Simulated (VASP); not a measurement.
# Ir (Immm) in VASP: notebook

Runs on Ir. Level: PBE. Tasks: single point.

Everything below comes from runs of VASP 6.6.1. Logs are shortened: lines on timing, memory, paths and dates and some standing lists are left out, and cuts for length are marked.

## (1) The cell of the first run

It takes space group Immm (No. 71, orthorhombic). Conventional cell: a = 2.682 Å, b = 2.743 Å, c = 3.898 Å, α = 90.00°, β = 90.00°, γ = 90.00°. Ir (site symmetry mmm) has 12 Ir at 2.68 to 2.74 Å within 3.5 Å.

## (2) Single point, PBE (uniaxial strain along a: -2.0 %, then relaxed in part)

Input file INCAR:

```
ALGO     = Fast           # electronic algorithm
EDIFF    = 1E-6           # SCF threshold, eV
ENCUT    = 520            # plane-wave cutoff, eV
GGA      = PE             # functional
ISIF     = 2              # what is computed and relaxed
ISMEAR   = 0              # smearing method
LASPH    = T              # aspherical terms in the spheres
LCHARG   = F              # write CHGCAR
LREAL    = F              # projectors in reciprocal space
LWAVE    = F              # write WAVECAR
NBANDS   = 16             # bands
NELM     = 60             # most SCF steps
PREC     = Accurate       # precision mode
SIGMA    = 0.1            # smearing width, eV
```

Input file KPOINTS:

```
k-points
0
Gamma
  18 18 14
```

Input file POSCAR:

```
Ir
1.0
    1.8966197838      1.8966197838      0.0000000000
   -1.9393327139      1.9393327139      0.0000000000
    0.0000000000      0.0000000000      3.8979329503
Ir
2
Direct
    0.0000000000      0.0000000000      0.0000000000
    0.5000000000      0.5000000000      0.5000000000
```

Potentials or basis: VASP PAW PBE potentials, release 64 (Ir).

The run is started by

```
> cat potpaw_PBE.64/Ir/POTCAR > POTCAR
> mpirun -np 1 vasp_std > vasp.out
```

OUTCAR:

```text
EDIFF = 1E-6
   ENCUT = 520
   GGA = PE
   ISIF = 2
   ISMEAR = 0
   LASPH = T
   LREAL = F
   NELM = 60
   PREC = Accurate

 ion  position               nearest neighbor table
   1  0.000  0.000  0.000-   2 2.73   2 2.73   2 2.73   2 2.73   2 2.73   2 2.73   2 2.73   2 2.73

   2  0.500  0.500  0.500-   1 2.73   1 2.73   1 2.73   1 2.73   1 2.73   1 2.73   1 2.73   1 2.73

  LATTYP: Found a simple orthorhombic cell.
 ALAT       =     2.6822254209
 B/A-ratio  =     1.0225205550
 C/A-ratio  =     1.4532458457

  Lattice vectors:

 A1 = (   1.8966197838,   1.8966197838,   0.0000000000)
 A2 = (  -1.9393327139,   1.9393327139,   0.0000000000)
 A3 = (   0.0000000000,   0.0000000000,   3.8979329503)

Analysis of symmetry for initial positions (statically):
=====================================================================
 Subroutine PRICEL returns following result:

  LATTYP: Found a body centered orthorhombic cell.
 ALAT       =     2.6822254209
 B/A-ratio  =     1.0225205550
 C/A-ratio  =     1.4532458457

  Lattice vectors:

 A1 = (   0.0213564651,  -1.9179762489,  -1.9489664751)
 A2 = (  -0.0213564651,   1.9179762489,  -1.9489664752)
 A3 = (   1.9179762489,  -0.0213564651,   1.9489664751)

   2 primitive cells build up your supercell.

 Routine SETGRP: Setting up the symmetry group for a
 simple orthorhombic supercell.

 Subroutine GETGRP returns: Found  8 space group operations
 (whereof  8 operations were pure point group operations)
 out of a pool of  8 trial point group operations.

The static configuration has the point symmetry D_2h.

Analysis of symmetry for dynamics (positions and initial velocities):
=====================================================================
 Subroutine PRICEL returns following result:

  LATTYP: Found a body centered orthorhombic cell.
 ALAT       =     2.6822254209
 B/A-ratio  =     1.0225205550
 C/A-ratio  =     1.4532458457

  Lattice vectors:

 A1 = (   0.0213564651,  -1.9179762489,  -1.9489664751)
 A2 = (  -0.0213564651,   1.9179762489,  -1.9489664752)
 A3 = (   1.9179762489,  -0.0213564651,   1.9489664751)

   2 primitive cells build up your supercell.

 Routine SETGRP: Setting up the symmetry group for a
 simple orthorhombic supercell.

 Subroutine GETGRP returns: Found  8 space group operations
 (whereof  8 operations were pure point group operations)
 out of a pool of  8 trial point group operations.

The dynamic configuration has the point symmetry D_2h.

 Subroutine INISYM returns: Found  8 space group operations
 (whereof  8 operations are pure point group operations),
 and found     2 'primitive' translations

----------------------------------------------------------------------------------------

                                     Primitive cell

  volume of cell :      14.3373

  direct lattice vectors                    reciprocal lattice vectors
     0.021356465 -1.917976249 -1.948966475     0.257820639 -0.257820639 -0.256546229
    -0.021356465  1.917976249 -1.948966475     0.263626903  0.263626903 -0.256546229
     1.917976249 -0.021356465  1.948966475     0.521447542  0.005806264  0.000000000

  length of vectors
     2.734512628  2.734512628  2.734512628     0.445823880  0.452564090  0.521479867

  position of ions in fractional coordinates (direct lattice)
     0.000000000  0.000000000  0.000000000

  ion indices of the primitive-cell ions
   primitive index   ion index
                 1           1

----------------------------------------------------------------------------------------

 KPOINTS: k-points

Automatic generation of k-mesh.
 Grid dimensions read from file:
 generate k-points for:   18   18   14

 Generating k-lattice:

  Cartesian coordinates                     Fractional coordinates (reciprocal lattice)
     0.014645939  0.014645939  0.000000000     0.055555556  0.000000000  0.000000000
    -0.014323369  0.014323369  0.000000000     0.000000000  0.055555556  0.000000000
     0.000000000  0.000000000  0.018324731     0.000000000  0.000000000  0.071428571

  Length of vectors
     0.020712486  0.020256302  0.018324731

  Shift w.r.t. Gamma in fractional coordinates (k-lattice)
     0.000000000  0.000000000  0.000000000

 Subroutine IBZKPT returns following result:
 ===========================================

 Found    800 irreducible k-points:

 Following reciprocal coordinates:
            Coordinates               Weight
  0.000000  0.000000  0.000000      1.000000
  0.055556  0.000000  0.000000      2.000000
  0.111111  0.000000  0.000000      2.000000
  0.166667  0.000000  0.000000      2.000000
  0.222222  0.000000  0.000000      2.000000
  0.277778  0.000000  0.000000      2.000000
[... 16 lines left out ...]
  0.111111  0.111111  0.000000      4.000000
  0.166667  0.111111  0.000000      4.000000
 [... further k-points ...]
   k-points           NKPTS =    800   k-points in BZ     NKDIM =    800   number of bands    NBANDS=     16
   number of dos      NEDOS =    301   number of ions     NIONS =      2
   total plane-waves  NPLWV =  12000
   dimension x,y,z NGX =    20 NGY =   20 NGZ =   30
   dimension x,y,z NGXF=    40 NGYF=   40 NGZF=   60
   ions per type =               2
   NGX,Y,Z   is equivalent  to a cutoff of  12.40, 12.12, 12.79 a.u.
   NGXF,Y,Z  is equivalent  to a cutoff of  24.79, 24.25, 25.59 a.u.
 SYSTEM =  unknown system
   PREC   = accura    normal or accurate (medium, high low for compatibility)
   ISTART =      0    job   : 0-new  1-cont  2-samecut
   ICHARG =      2    charge: 1-file 2-atom 10-const
   ISPIN  =      1    spin polarized calculation?
   LNONCOLLINEAR =      F non collinear calculations
   LSORBIT =      F    spin-orbit coupling
   LASPH  =      T    aspherical Exc in radial PAW
   ENCUT  =  520.0 eV  38.22 Ry    6.18 a.u.   4.99  5.10  7.25*2*pi/ulx,y,z
   NELM   =     60;   NELMIN=  2; NELMDL= -5     # of ELM steps
   EDIFF  = 0.1E-05   stopping-criterion for ELM
   LREAL  =      F    real-space projection
   EDIFFG = 0.1E-04   stopping-criterion for IOM
   NSW    =      0    number of steps for IOM
   IBRION =     -1    ionic relax: 0-MD 1-quasi-New 2-CG
   NFREE  =      0    steps in history (QN), initial steepest desc. (CG)
   ISIF   =      2    stress and relaxation
   ISYM   =      2    0-nonsym 1-usesym 2-fastsym
   POTIM  = 0.5000    time-step for ionic-motion
   TEBEG  =    0.0;   TEEND  =   0.0 temperature during run
   PSTRESS=    0.0 pullay stress
   NELECT =      18.0000    total number of electrons
   NUPDOWN=      -1.0000    fix difference up-down
   EMIN   =  10.00;   EMAX   =-10.00  energy-range for DOS
   EFERMI =   0.00;   METHOD = LEGACY
   ISMEAR =     0;   SIGMA  =   0.10  broadening in eV -4-tet -1-fermi 0-gaus
   EFERMI_NEDOS =   21; number of points for ismear=-14 and -15
   IALGO  =     68    algorithm
   IMIX   =      4    mixing-type and parameters
     AMIX     =   0.40;   BMIX     =  1.00
     AMIX_MAG =   1.60;   BMIX_MAG =  1.00
  volume/ion in A,a.u.               =      14.34        96.75
  Fermi-wavevector in a.u.,A,eV,Ry     =   1.401737  2.648900 26.733651  1.964868
  Thomas-Fermi vector in A             =   2.524569
   LORBIT       =      0    0 simple, 1 ext, 2 COOP (PROOUT), +10 PAW based schemes
   GGA     = PE    functional components
   LHFCALC =     F    Hartree Fock is set to
   AEXX    =    0.0000 exact exchange contribution
   IVDW    =     0    specifies the selected vdW correction
   LEPSILON=     F    determine dielectric tensor
   LRPA    =     F    only Hartree local field effects (RPA)
 non-spin polarized calculation
 RMM-DIIS sequential band-by-band and
 Gauss-broadening in eV      SIGMA  =   0.10
  energy-cutoff  :      520.00
  volume of cell :       28.67
 maximum number of plane-waves:       796
 NGX is ok and might be reduce to    20

 number of electron      17.9999998 magnetization

 Free energy of the ion-electron system (eV)
  ---------------------------------------------------
  ext. energy  EPLUGINS =         0.00000000
  ---------------------------------------------------
  free energy    TOTEN  =       -17.68256325 eV

  energy without entropy =      -17.67335512  energy(sigma->0) =      -17.67795918

 E-fermi :  10.1758     XC(G=0): -13.9083

 val. band max:       10.1746439197   @ k =   0.0000   0.3333   0.3571
 cond. band min:      10.1760059867   @ k =   0.1667   0.4444   0.0000
 fundamental gap:      0.0013620669
 Fermi energy:        10.1758148691

 k-point     1 :       0.0000    0.0000    0.0000
  band No.  band energies     occupation
      1      -0.8000      2.00000
      2       2.3979      2.00000
      3       2.9871      2.00000
      4       6.2122      2.00000
      5       6.2719      2.00000
      6       6.6146      2.00000
[... 8 lines left out ...]
     15      22.4516      0.00000
     16      24.5251      0.00000

 k-point     2 :       0.0556    0.0000    0.0000
  band No.  band energies     occupation
      1      -0.7055      2.00000
      2       2.4751      2.00000
      3       3.0517      2.00000
      4       6.2749      2.00000
      5       6.3084      2.00000
      6       6.5490      2.00000
[... 8 lines left out ...]
     15      22.3788      0.00000
     16      24.6921      0.00000

 k-point     3 :       0.1111    0.0000    0.0000
  band No.  band energies     occupation
      1      -0.4279      2.00000
      2       2.6807      2.00000
      3       3.2592      2.00000
      4       6.3663      2.00000
      5       6.4172      2.00000
      6       6.4501      2.00000
[... 8 lines left out ...]
     15      22.5112      0.00000
     16      25.1690      0.00000
[... 362 lines left out ...]
 k-point    23 :       0.1111    0.1111    0.0000
  band No.  band energies     occupation
      1      -0.0835      2.00000
      2       2.9472      2.00000
      3       3.4838      2.00000
      4       5.8919      2.00000
      5       6.6338      2.00000
      6       6.8491      2.00000
[... 8 lines left out ...]
     15      22.9644      0.00000
     16      25.7439      0.00000

 k-point    24 :       0.1667    0.1111    0.0000
  band No.  band energies     occupation
      1       0.3496      2.00000
      2       3.2419      2.00000
      3       3.8220      2.00000
      4       5.6675      2.00000
      5       6.9165      2.00000
      6       7.0063      2.00000
[... 8 lines left out ...]
     15      23.1502      0.00000
     16      26.4625      0.00000

 [... further k-points ...]

------------------------ aborting loop because EDIFF is reached ----------------------------------------

  FORCE on cell =-STRESS in cart. coord.  units (eV):
  Direction    XX          YY          ZZ          XY          YZ          ZX
  --------------------------------------------------------------------------------------
  -------------------------------------------------------------------------------------
  Total        1.2329248      1.2329248      0.1043765      1.1312957      0.0000000      0.0000000
  in kB       68.8890537     68.8890537      5.8319831     63.2105760      0.0000000      0.0000000
  external PRESSURE =      47.8700302 kB  Pullay stress =       0.0000000 kB

 VOLUME and BASIS-vectors are now :
 -----------------------------------------------------------------------------
  energy-cutoff  :      520.00
  volume of cell :       28.67
      direct lattice vectors                 reciprocal lattice vectors
     1.896619784  1.896619784  0.000000000     0.263626903  0.263626903  0.000000000
    -1.939332714  1.939332714  0.000000000    -0.257820639  0.257820639  0.000000000
     0.000000000  0.000000000  3.897932950     0.000000000  0.000000000  0.256546229

 POSITION                                       TOTAL-FORCE (eV/Angst)
 -----------------------------------------------------------------------------------
      0.00000      0.00000      0.00000        -0.000000     -0.000000     -0.000000
     -0.02136      1.91798      1.94897         0.000000      0.000000      0.000000
 -----------------------------------------------------------------------------------
    total drift:                               -0.000000      0.000000      0.000000

  FREE ENERGIE OF THE ION-ELECTRON SYSTEM (eV)
  ---------------------------------------------------
  free  energy   TOTEN  =       -17.6825632493 eV

  energy  without entropy=      -17.6733551192  energy(sigma->0) =      -17.67795918
```

Run time: 3 min. Hardware: 1 thread of Intel Xeon Platinum 8488C (Sapphire Rapids), shared host; peak memory 0.4 GiB.

What came out:

```yaml
Free_energy: -17.6826 eV
Pressure: 4.8 GPa
Band_gap_on_the_k_mesh: zero (bands 9 and 10 overlap by 3.32 eV)
```

Caveat: the cell differs from its parent crystal (uniaxial strain along a: -2.0 %, then relaxed in part); the stress differs along the axes, from 1 to 7 GPa; spin-orbit coupling is left out, which moves the levels of the heavy elements.

(Part 1 of 2 ends here.)
